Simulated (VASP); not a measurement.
A run of VASP 6.6.1 is set up as follows.

POSCAR

```
Li2ClF
1.0
    3.3431460411      0.0000000000      0.0000000000
    0.0000000000      3.3431460411      0.0000000000
    0.0000000000      0.0000000000      4.6012771398
F Li Cl
1 2 1
Direct
    0.0000000000      0.0000000000      0.0000000000
    0.0000000000      0.0000000000      0.5000000000
    0.5000000000      0.5000000000      0.0000000000
    0.5000000000      0.5000000000      0.5000000000
```

INCAR.step1

```
ALGO = Normal
EDIFF = 1E-8
ENCUT = 500
ISMEAR = 0
LASPH = T
LCHARG = F
LMIXTAU = T
LREAL = F
LWAVE = T
METAGGA = R2SCAN
NELM = 80
PREC = Accurate
SIGMA = 0.01
```

Contents of INCAR.step2:

```
ALGO = Exact
EDIFF = 1E-8
ENCUT = 500
ISMEAR = 0
ISTART = 1
LASPH = T
LCHARG = F
LMIXTAU = T
LOPTICS = T
LREAL = F
LWAVE = T
METAGGA = R2SCAN
NBANDS = 76
NELM = 1
PREC = Accurate
SIGMA = 0.01
```

The input INCAR.step3:

```
ALGO = EVGW0
EDIFF = 1E-8
ENCUT = 500
ENCUTGW = 150.0
ISMEAR = 0
ISTART = 1
LASPH = T
LCHARG = F
LMIXTAU = T
LREAL = F
LWAVE = F
METAGGA = R2SCAN
NBANDS = 76
NBANDSGW = 16
NELMGW = 1
NOMEGA = 96
OMEGAMAX = 20
PREC = Accurate
PRECFOCK = Fast
SIGMA = 0.01
```

File KPOINTS:

```
k-points
0
Gamma
  4 4 4
```

Potentials or basis: VASP PAW PBE potentials, release 64 (F_GW, Li_GW, Cl_GW).

Command:

```bash
$ cat potpaw_PBE.64/F_GW/POTCAR potpaw_PBE.64/Li_GW/POTCAR potpaw_PBE.64/Cl_GW/POTCAR > POTCAR
$ cp INCAR.step1 INCAR
$ mpirun -np 1 vasp_std > vasp.out
$ cp INCAR.step2 INCAR
$ mpirun -np 1 vasp_std > vasp.out
$ cp INCAR.step3 INCAR
$ mpirun -np 1 vasp_std > vasp.out
```

Question: Predict the quasiparticle gap.

Answer: 10.01 eV.

Question: Predict the least direct quasiparticle gap.

Answer: 10.01 eV.

Question: What does it give for the band gap of the starting levels on the mesh?

Answer: 7.31 eV.

Caveat: the k points lie up to 0.47 Å⁻¹ apart; bands, screening cutoff and mesh are small and nothing is extrapolated, so the quasiparticle values aren't converged.

Cost: the VASP run behind this (4 atoms in its input) took 6.1 min of wall time on one MPI rank of Intel Xeon Platinum 8488C (Sapphire Rapids). The host was shared with other jobs.
